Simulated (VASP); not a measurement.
Input of a VASP 6.6.1 run:

Contents of INCAR:

```
SYSTEM = BaZr2O3
PREC = Accurate
ENCUT = 600
EDIFF = 1E-7
ISMEAR = 0
SIGMA = 0.15
LREAL = .FALSE.
LASPH = .TRUE.
NELM = 120
ALGO = Normal
ISIF = 3
LWAVE = .FALSE.
LCHARG = .FALSE.
GGA = PE
IBRION = 2
NSW = 36
EDIFFG = -0.08
GGA_COMPAT = .FALSE.
NELMIN = 4
```

File KPOINTS:

```
regular mesh
0
G
  3 3 2
  0 0 0
```

The input POSCAR:

```
BaZr2O3
1.0
    4.1000000000      0.0000000000      0.0000000000
    0.0000000000      4.1000000000      0.0000000000
    0.0000000000      0.0000000000      5.6000000000
Ba Zr O
1 2 3
Direct
    0.5000000000      0.5000000000      0.5000000000
    0.5000000000      0.0000000000      0.0000000000
    0.0000000000      0.5000000000      0.0000000000
    0.5000000000      0.5000000000      0.0000000000
    0.0000000000      0.0000000000      0.8100000000
    0.0000000000      0.0000000000      0.1900000000
```

Potentials or basis: VASP PAW PBE potentials, release 64 (Ba_sv, Zr_sv, O).

Command:

```sh
$ cat potpaw_PBE.64/Ba_sv/POTCAR potpaw_PBE.64/Zr_sv/POTCAR potpaw_PBE.64/O/POTCAR > POTCAR
$ mpirun -np 1 vasp_std > vasp.out
```

**Question.** Estimate the relaxed volume.

**Answer.** 18.07 Å³/atom.

**Question.** What does it give for the space group after relaxing (to 0.1 Å)?

**Answer.** P4/mmm (No. 123).

**Question.** Predict the band gap on the k mesh.

**Answer.** Zero (bands 26 and 27 overlap by 0.98 eV).

The path:
| step | energy change (eV) | largest force (eV/Å) | pressure (GPa) | volume (Å³) |
| --- | --- | --- | --- | --- |
| 1 | 0.0000 | 2.8712 | 16.77 | 94.14 |
| 2 | -0.3082 | 1.2437 | -10.12 | 118.26 |
| 3 | -0.7925 | 0.0565 | -1.40 | 106.29 |
| 4 | -0.7929 | 0.0186 | -1.14 | 106.04 |
| 5 | -0.8599 | 0.3914 | 1.44 | 105.61 |
| 6 | -0.8638 | 0.3309 | 0.91 | 105.70 |
| 7 | -0.8772 | 0.2983 | 0.16 | 106.99 |
| 8 | -0.8846 | 0.2527 | -0.82 | 108.82 |
| 9 | -0.8906 | 0.0159 | 0.34 | 108.43 |

Caveat: the k points lie up to 0.51 Å⁻¹ apart in the final cell, too coarse for converged energies and pressures of a metal; the volume moved by over 15 % at a fixed basis, so the end points are rough; spin-orbit coupling is left out, which moves the levels of the heavy elements.

The PBE cell relaxation behind this (6 atoms in its input) took 4.1 min on one MPI rank of Intel Xeon 8481C. The host was shared with other jobs.
